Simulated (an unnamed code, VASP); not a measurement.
## Two plane-wave programs on P

```
CELL_PARAMETERS angstrom
5.57542 0.00000 0.00000
-2.01950 10.84089 0.00000
-1.90599 -1.28245 10.93006
ATOMIC_POSITIONS crystal
P 0.08322 0.99266 0.67724
P 0.91678 0.00734 0.32276
P 0.58352 0.18109 0.54319
P 0.41648 0.81891 0.45681
P 0.16737 0.04986 0.19204
P 0.83263 0.95014 0.80796
P 0.77018 0.37764 0.55629
P 0.22982 0.62236 0.44371
P 0.69582 0.30284 0.02557
P 0.30418 0.69716 0.97443
P 0.23636 0.01488 0.87527
P 0.76364 0.98512 0.12473
P 0.50652 0.32050 0.67761
P 0.49348 0.67950 0.32239
P 0.36827 0.32084 0.48055
P 0.63173 0.67916 0.51945
P 0.07670 0.36677 0.13214
P 0.92330 0.63323 0.86786
P 0.00949 0.14454 0.79876
P 0.99051 0.85546 0.20124
P 0.80268 0.48779 0.13376
P 0.19732 0.51221 0.86624
P 0.76222 0.31845 0.22739
P 0.23778 0.68155 0.77261
```

Change from the starting cell: volume scaled by 1.04, ions relaxed.

Alike in both runs: functional PBE; k mesh 6 × 3 × 3; occupations fermi-dirac, width 0.02 eV; no spin polarisation.

The unnamed code relaxed the structure, and its values are those at the end. VASP's run is a single point on that final structure, the one shown.

|  | VASP | unnamed code |
| --- | --- | --- |
| version | VASP 6.6.1 | unnamed code |
| potentials or method | VASP PAW PBE potentials, release 64 (P) | plane-wave PAW, scalar-relativistic |
| plane-wave cutoff (eV) | 520 | 420 |
| valence electrons in the cell | 120 | 120 |

|  | VASP | unnamed code | unnamed code less VASP |
| --- | --- | --- | --- |
| gap on the k mesh at the Fermi level (eV) | 3.09 | 3.10 | +0.008 |
| pressure (GPa) | 0.3 | 0.7 | +0.36 |
| rms of the force components (eV/Å) | 0.079 | 0.002 | -0.0768 |

The unnamed code's warnings: stress scf threshold loose.

Cost of the runs:

- unnamed code: 70 s of wall time on 4 threads of an Intel Xeon 6975P-C (Granite Rapids), started by `dft run input.yaml --threads 4 --pin off --max-ram 8192MiB --backend cpu --events-out ev --progress --plain --runs-dir out`.

Each run was timed once on a host shared with other jobs, which can slow it. The unnamed code's time covers its whole relaxation, of 5 steps. The unnamed code was a development build.
